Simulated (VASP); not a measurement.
# GaSb (F-43m) in VASP: single point with PBEsol

Aim: the single point of GaSb with PBEsol.

Everything below comes from runs of VASP 6.6.1. Logs are shortened: lines on timing, memory, paths and dates and some standing lists are left out, and cuts for length are marked.

**1. The cell of the first run**

The structure is cubic, space group F-43m (No. 216). Conventional cell: a = 6.112 Å, b = 6.112 Å, c = 6.112 Å, α = 90.00°, β = 90.00°, γ = 90.00°. Within 3.5 Å of Ga (site symmetry -43m) lie 4 Sb at 2.65 Å. Sb (site symmetry -43m) has 4 Ga at 2.65 Å within 3.5 Å.

**2. Single point, PBEsol**

INCAR

```
ALGO = Normal
EDIFF = 1E-6
ENCUT = 500
GGA = PS
GGA_COMPAT = F
ISIF = 2
ISMEAR = 0
LASPH = T
LCHARG = F
LREAL = F
LWAVE = F
NBANDS = 16
NELM = 120
PREC = Accurate
SIGMA = 0.1
```

KPOINTS

```
k-points
0
Gamma
  12 12 12
```

POSCAR

```
GaSb
1.0
    0.0000000000      3.0558669880      3.0558669880
    3.0558669880      0.0000000000      3.0558669880
    3.0558669880      3.0558669880      0.0000000000
Ga Sb
1 1
Direct
    0.0000000000      0.0000000000      0.0000000000
    0.2500000000      0.2500000000      0.2500000000
```

Potentials or basis: VASP PAW PBE potentials, release 64 (Ga_d, Sb).

On the command line:

```
$ cat potpaw_PBE.64/Ga_d/POTCAR potpaw_PBE.64/Sb/POTCAR > POTCAR
$ mpirun -np 1 vasp_std > vasp.out
```

OUTCAR:

```text
EDIFF = 1E-6
   ENCUT = 500
   GGA = PS
   ISIF = 2
   ISMEAR = 0
   LASPH = T
   LREAL = F
   NELM = 120
   PREC = Accurate

 ion  position               nearest neighbor table
   1  0.000  0.000  0.000-   2 2.65   2 2.65   2 2.65   2 2.65
   2  0.250  0.250  0.250-   1 2.65   1 2.65   1 2.65   1 2.65

  LATTYP: Found a face centered cubic cell.
 ALAT       =     6.1117339760

  Lattice vectors:

 A1 = (   0.0000000000,   3.0558669880,   3.0558669880)
 A2 = (   3.0558669880,   0.0000000000,   3.0558669880)
 A3 = (   3.0558669880,   3.0558669880,   0.0000000000)

Analysis of symmetry for initial positions (statically):
=====================================================================
 Subroutine PRICEL returns:
 Original cell was already a primitive cell.

 Routine SETGRP: Setting up the symmetry group for a
 face centered cubic supercell.

 Subroutine GETGRP returns: Found 24 space group operations
 (whereof 24 operations were pure point group operations)
 out of a pool of 48 trial point group operations.

The static configuration has the point symmetry T_d .

Analysis of symmetry for dynamics (positions and initial velocities):
=====================================================================
 Subroutine PRICEL returns:
 Original cell was already a primitive cell.

 Routine SETGRP: Setting up the symmetry group for a
 face centered cubic supercell.

 Subroutine GETGRP returns: Found 24 space group operations
 (whereof 24 operations were pure point group operations)
 out of a pool of 48 trial point group operations.

The dynamic configuration has the point symmetry T_d .

 Subroutine INISYM returns: Found 24 space group operations
 (whereof 24 operations are pure point group operations),
 and found     1 'primitive' translations

----------------------------------------------------------------------------------------

                                     Primitive cell

  volume of cell :      57.0733

  direct lattice vectors                    reciprocal lattice vectors
     0.000000000  3.055866988  3.055866988    -0.163619687  0.163619687  0.163619687
     3.055866988  0.000000000  3.055866988     0.163619687 -0.163619687  0.163619687
     3.055866988  3.055866988  0.000000000     0.163619687  0.163619687 -0.163619687

  length of vectors
     4.321648539  4.321648539  4.321648539     0.283397611  0.283397611  0.283397611

  position of ions in fractional coordinates (direct lattice)
     0.000000000  0.000000000  0.000000000
     0.250000000  0.250000000  0.250000000

  ion indices of the primitive-cell ions
   primitive index   ion index
                 1           1
                 2           2

----------------------------------------------------------------------------------------

 KPOINTS: k-points

Automatic generation of k-mesh.
 Grid dimensions read from file:
 generate k-points for:   12   12   12

 Generating k-lattice:

  Cartesian coordinates                     Fractional coordinates (reciprocal lattice)
    -0.013634974  0.013634974  0.013634974     0.083333333  0.000000000  0.000000000
     0.013634974 -0.013634974  0.013634974     0.000000000  0.083333333  0.000000000
     0.013634974  0.013634974 -0.013634974     0.000000000  0.000000000  0.083333333

  Length of vectors
     0.023616468  0.023616468  0.023616468

  Shift w.r.t. Gamma in fractional coordinates (k-lattice)
     0.000000000  0.000000000  0.000000000

 Subroutine IBZKPT returns following result:
 ===========================================

 Found     72 irreducible k-points:

 Following reciprocal coordinates:
            Coordinates               Weight
  0.000000  0.000000  0.000000      1.000000
  0.083333  0.000000  0.000000      8.000000
  0.166667  0.000000  0.000000      8.000000
  0.250000  0.000000  0.000000      8.000000
  0.333333  0.000000  0.000000      8.000000
  0.416667  0.000000  0.000000      8.000000
[... 16 lines left out ...]
  0.500000  0.166667  0.000000     24.000000
 -0.416667  0.166667  0.000000     24.000000
 [... further k-points ...]
   k-points           NKPTS =     72   k-points in BZ     NKDIM =     72   number of bands    NBANDS=     16
   number of dos      NEDOS =    301   number of ions     NIONS =      2
   total plane-waves  NPLWV =  32768
   dimension x,y,z NGX =    32 NGY =   32 NGZ =   32
   dimension x,y,z NGXF=    64 NGYF=   64 NGZF=   64
   ions per type =               1   1
   NGX,Y,Z   is equivalent  to a cutoff of  12.31, 12.31, 12.31 a.u.
   NGXF,Y,Z  is equivalent  to a cutoff of  24.62, 24.62, 24.62 a.u.
 SYSTEM =  unknown system
   PREC   = accura    normal or accurate (medium, high low for compatibility)
   ISTART =      0    job   : 0-new  1-cont  2-samecut
   ICHARG =      2    charge: 1-file 2-atom 10-const
   ISPIN  =      1    spin polarized calculation?
   LNONCOLLINEAR =      F non collinear calculations
   LSORBIT =      F    spin-orbit coupling
   LASPH  =      T    aspherical Exc in radial PAW
   ENCUT  =  500.0 eV  36.75 Ry    6.06 a.u.   7.88  7.88  7.88*2*pi/ulx,y,z
   NELM   =    120;   NELMIN=  2; NELMDL= -5     # of ELM steps
   EDIFF  = 0.1E-05   stopping-criterion for ELM
   LREAL  =      F    real-space projection
   EDIFFG = 0.1E-04   stopping-criterion for IOM
   NSW    =      0    number of steps for IOM
   IBRION =     -1    ionic relax: 0-MD 1-quasi-New 2-CG
   NFREE  =      0    steps in history (QN), initial steepest desc. (CG)
   ISIF   =      2    stress and relaxation
   ISYM   =      2    0-nonsym 1-usesym 2-fastsym
   POTIM  = 0.5000    time-step for ionic-motion
   TEBEG  =    0.0;   TEEND  =   0.0 temperature during run
   PSTRESS=    0.0 pullay stress
   NELECT =      18.0000    total number of electrons
   NUPDOWN=      -1.0000    fix difference up-down
   EMIN   =  10.00;   EMAX   =-10.00  energy-range for DOS
   EFERMI =   0.00;   METHOD = LEGACY
   ISMEAR =     0;   SIGMA  =   0.10  broadening in eV -4-tet -1-fermi 0-gaus
   EFERMI_NEDOS =   21; number of points for ismear=-14 and -15
   IALGO  =     38    algorithm
   IMIX   =      4    mixing-type and parameters
     AMIX     =   0.40;   BMIX     =  1.00
     AMIX_MAG =   1.60;   BMIX_MAG =  1.00
  volume/ion in A,a.u.               =      28.54       192.57
  Fermi-wavevector in a.u.,A,eV,Ry     =   1.114349  2.105814 16.895356  1.241774
  Thomas-Fermi vector in A             =   2.250943
   LORBIT       =      0    0 simple, 1 ext, 2 COOP (PROOUT), +10 PAW based schemes
   GGA     = PS    functional components
   LHFCALC =     F    Hartree Fock is set to
   AEXX    =    0.0000 exact exchange contribution
   IVDW    =     0    specifies the selected vdW correction
   LEPSILON=     F    determine dielectric tensor
   LRPA    =     F    only Hartree local field effects (RPA)
 non-spin polarized calculation
 Gauss-broadening in eV      SIGMA  =   0.10
  energy-cutoff  :      500.00
  volume of cell :       57.07
 maximum number of plane-waves:      1464
   NGX = 15   NGY = 15   NGZ = 15

 number of electron      17.9999985 magnetization

 Free energy of the ion-electron system (eV)
  ---------------------------------------------------
  ext. energy  EPLUGINS =         0.00000000
  ---------------------------------------------------
  free energy    TOTEN  =        -8.15501419 eV

  energy without entropy =       -8.15488736  energy(sigma->0) =       -8.15495077

 E-fermi :   4.8197     XC(G=0):  -9.2804

 val. band max:        4.7740412843   @ k =   0.0000   0.0000   0.0000
 cond. band min:       5.1149554206   @ k =   0.5000   0.0000   0.0000
 fundamental gap:      0.3409141362
 Fermi energy:         4.8197187602

 k-point     1 :       0.0000    0.0000    0.0000
  band No.  band energies     occupation
      1     -10.2409      2.00000
      2     -10.2409      2.00000
      3     -10.2409      2.00000
      4     -10.1901      2.00000
      5     -10.1901      2.00000
      6      -6.7639      2.00000
[... 8 lines left out ...]
     15      13.3680      0.00000
     16      13.3680      0.00000

 k-point     2 :       0.0833    0.0000    0.0000
  band No.  band energies     occupation
      1     -10.2429      2.00000
      2     -10.2401      2.00000
      3     -10.2401      2.00000
      4     -10.1902      2.00000
      5     -10.1902      2.00000
      6      -6.6919      2.00000
[... 8 lines left out ...]
     15      12.8168      0.00000
     16      12.8168      0.00000

 k-point     3 :       0.1667    0.0000    0.0000
  band No.  band energies     occupation
      1     -10.2483      2.00000
      2     -10.2378      2.00000
      3     -10.2378      2.00000
      4     -10.1904      2.00000
      5     -10.1904      2.00000
      6      -6.4801      2.00000
[... 8 lines left out ...]
     15      12.3309      0.00000
     16      12.3309      0.00000

 k-point     4 :       0.2500    0.0000    0.0000
  band No.  band energies     occupation
      1     -10.2556      2.00000
      2     -10.2349      2.00000
      3     -10.2349      2.00000
      4     -10.1905      2.00000
      5     -10.1905      2.00000
      6      -6.1441      2.00000
[... 8 lines left out ...]
     15      12.3091      0.00000
     16      12.3091      0.00000

 k-point     5 :       0.3333    0.0000    0.0000
  band No.  band energies     occupation
      1     -10.2627      2.00000
      2     -10.2323      2.00000
      3     -10.2323      2.00000
      4     -10.1903      2.00000
      5     -10.1903      2.00000
      6      -5.7229      2.00000
[... 8 lines left out ...]
     15      12.8380      0.00000
     16      12.8380      0.00000

 k-point     6 :       0.4167    0.0000    0.0000
  band No.  band energies     occupation
      1     -10.2679      2.00000
      2     -10.2305      2.00000
      3     -10.2305      2.00000
      4     -10.1900      2.00000
      5     -10.1900      2.00000
      6      -5.3142      2.00000
[... 8 lines left out ...]
     15      13.7860      0.00000
     16      13.7860      0.00000
[... 267 lines left out ...]
 k-point    21 :       0.3333    0.1667    0.0000
  band No.  band energies     occupation
      1     -10.2656      2.00000
      2     -10.2299      2.00000
      3     -10.2289      2.00000
      4     -10.1943      2.00000
      5     -10.1885      2.00000
      6      -5.7666      2.00000
[... 8 lines left out ...]
     15      13.3674      0.00000
     16      13.9232      0.00000

 k-point    22 :       0.4167    0.1667    0.0000
  band No.  band energies     occupation
      1     -10.2702      2.00000
      2     -10.2284      2.00000
      3     -10.2269      2.00000
      4     -10.1940      2.00000
      5     -10.1886      2.00000
      6      -5.3431      2.00000
[... 8 lines left out ...]
     15      13.9302      0.00000
     16      14.6256      0.00000

 k-point    23 :       0.5000    0.1667    0.0000
  band No.  band energies     occupation
      1     -10.2728      2.00000
      2     -10.2277      2.00000
      3     -10.2261      2.00000
      4     -10.1930      2.00000
      5     -10.1891      2.00000
      6      -4.9903      2.00000
[... 8 lines left out ...]
     15      14.4705      0.00000
     16      14.6803      0.00000

 k-point    24 :      -0.4167    0.1667    0.0000
  band No.  band energies     occupation
      1     -10.2726      2.00000
      2     -10.2277      2.00000
      3     -10.2266      2.00000
      4     -10.1917      2.00000
      5     -10.1902      2.00000
      6      -4.9319      2.00000
[... 8 lines left out ...]
     15      13.4235      0.00000
     16      13.8151      0.00000

 [... further k-points ...]
[... 5 lines left out ...]
  --------------------------------------------------------------------------------------
  -------------------------------------------------------------------------------------
  Total        0.0285877      0.0285877      0.0285877     -0.0000000      0.0000000     -0.0000000
  in kB        0.8025224      0.8025224      0.8025224     -0.0000000      0.0000000     -0.0000000
  external PRESSURE =       0.8025224 kB  Pullay stress =       0.0000000 kB

 VOLUME and BASIS-vectors are now :
 -----------------------------------------------------------------------------
  energy-cutoff  :      500.00
  volume of cell :       57.07
      direct lattice vectors                 reciprocal lattice vectors
     0.000000000  3.055866988  3.055866988    -0.163619687  0.163619687  0.163619687
     3.055866988  0.000000000  3.055866988     0.163619687 -0.163619687  0.163619687
     3.055866988  3.055866988  0.000000000     0.163619687  0.163619687 -0.163619687

 POSITION                                       TOTAL-FORCE (eV/Angst)
 -----------------------------------------------------------------------------------
      0.00000      0.00000      0.00000         0.000000      0.000000      0.000000
      1.52793      1.52793      1.52793        -0.000000     -0.000000     -0.000000
 -----------------------------------------------------------------------------------
    total drift:                                0.000000      0.000000      0.000000

  FREE ENERGIE OF THE ION-ELECTRON SYSTEM (eV)
  ---------------------------------------------------
  free  energy   TOTEN  =        -8.1550141920 eV

  energy  without entropy=       -8.1548873576  energy(sigma->0) =       -8.15495077
```

It took 35 s on 1 thread of Intel Xeon 8481C, shared host; peak memory 0.21 GiB.

What came out:

```
Free energy            : -8.1550 eV
Pressure               : 0.1 GPa
Band gap on the k mesh : 0.01 eV
```

Caveat: semilocal functionals underestimate gaps, and a narrow one can read as zero; the PAW data sets were made with another functional, which shifts forces and pressure a little; spin-orbit coupling is left out, which moves the levels of the heavy elements. A k mesh can miss the band edges.

The gap in the log of VASP goes by the Fermi energy; the results here count the filled bands.